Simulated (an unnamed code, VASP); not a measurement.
Ge: VASP beside the unnamed code

Contents of INCAR:

```
PREC     = Accurate       # precision mode
ENCUT    = 520            # plane-wave cutoff, eV
EDIFF    = 1E-6           # SCF threshold, eV
ISMEAR   = 0              # smearing method
SIGMA    = 0.15           # smearing width, eV
LREAL    = F              # projectors in reciprocal space
LASPH    = T              # aspherical terms in the spheres
NELM     = 60             # most SCF steps
ALGO     = Fast           # electronic algorithm
ISIF     = 2              # what is computed and relaxed
LWAVE    = F              # write WAVECAR
LCHARG   = F              # write CHGCAR
GGA      = CA             # functional
NBANDS   = 66             # bands
```

Contents of KPOINTS:

```
regular mesh
0
Gamma
  9 9 9
```

File POSCAR:

```
Ge
1.0
    4.8800810720      2.8175161206      2.1684000000
   -4.8800810720      2.8175161206      2.1684000000
    0.0000000000     -5.6350322412      2.1684000000
Ge
8
Direct
    0.7160372198      0.7160372198      0.7160372198
    0.2839627802      0.2839627802      0.2839627802
    0.0289443365      0.7253625346      0.5322921793
    0.5322921793      0.0289443365      0.7253625346
    0.7253625346      0.5322921793      0.0289443365
    0.9710556635      0.2746374654      0.4677078207
    0.4677078207      0.9710556635      0.2746374654
    0.2746374654      0.4677078207      0.9710556635
```

Input for the unnamed code:

```yaml
crystal:
  lattice:
    - [4.880081072, 2.8175161206, 2.1684]
    - [-4.880081072, 2.8175161206, 2.1684]
    - [0.0, -5.6350322412, 2.1684]
  atoms:
    - { symbol: Ge, position: [0.7160372198, 0.7160372198, 0.7160372198] }
    - { symbol: Ge, position: [0.2839627802, 0.2839627802, 0.2839627802] }
    - { symbol: Ge, position: [0.0289443365, 0.7253625346, 0.5322921793] }
    - { symbol: Ge, position: [0.5322921793, 0.0289443365, 0.7253625346] }
    - { symbol: Ge, position: [0.7253625346, 0.5322921793, 0.0289443365] }
    - { symbol: Ge, position: [0.9710556635, 0.2746374654, 0.4677078207] }
    - { symbol: Ge, position: [0.4677078207, 0.9710556635, 0.2746374654] }
    - { symbol: Ge, position: [0.2746374654, 0.4677078207, 0.9710556635] }
basis:
  ecutwfc: 420
kpoints:
  mp_grid: { grid: [9, 9, 9] }
hamiltonian:
  xc: lda
  pseudopotentials: { kind: paw, paw: { folder: soft_1 } }
scf:
  occupations: { method: gaussian, width: 0.15 }
output:
  forces: true
  stress: true
  eigenvalues: true
```

Alike in both runs: task single point; functional LDA; k mesh 9 × 9 × 9; occupations gaussian, width 0.15 eV; no spin polarisation.

|  | VASP | unnamed code |
| --- | --- | --- |
| version | VASP 6.6.1 | unnamed code |
| potentials or method | VASP PAW LDA potentials, release 64 (Ge_d) | scalar-relativistic, plane waves, PAW |
| plane-wave cutoff (eV) | 520 | 420 |
| valence electrons in the cell | 112 | 112 |

|  | VASP | unnamed code | unnamed code less VASP |
| --- | --- | --- | --- |
| gap on the k mesh at the Fermi level (eV) | none | none | - |
| pressure (GPa) | -5.6 | -5.6 | +0.03 |
| traceless stress, the component that is largest in VASP (GPa) | -6.95 | -6.89 | +0.066 |
| rms of the force components (eV/Å) | 0.316 | 0.313 | -0.0023 |

The unnamed code warns that its potentials were made for another functional, while VASP's fit it. LDA's correlation is that of Perdew and Zunger in VASP and of Perdew and Wang (1992) in the unnamed code. Atom by atom the forces differ by 0.005 eV/Å (rms over components). A gap of «none» marks a metal or a gap that the smearing closes.

How long it took:

|  | VASP | unnamed code |
| --- | --- | --- |
| wall time | not given | 6.7 s |
| run on | 1 core | 4 threads |
| processor | virtual AMD Turin | AMD EPYC 9R45 (Zen 5) |
| launch command | `mpirun -np 1 vasp_std > vasp.out` | `dft run input.yaml --threads 4 --pin off --max-ram 8192MiB --backend cpu --events-out ev --progress --plain --runs-dir out` |

Each time is that of a single run on a shared host, so it is rough. A time includes anything else that the run computed. The unnamed code was a development build.
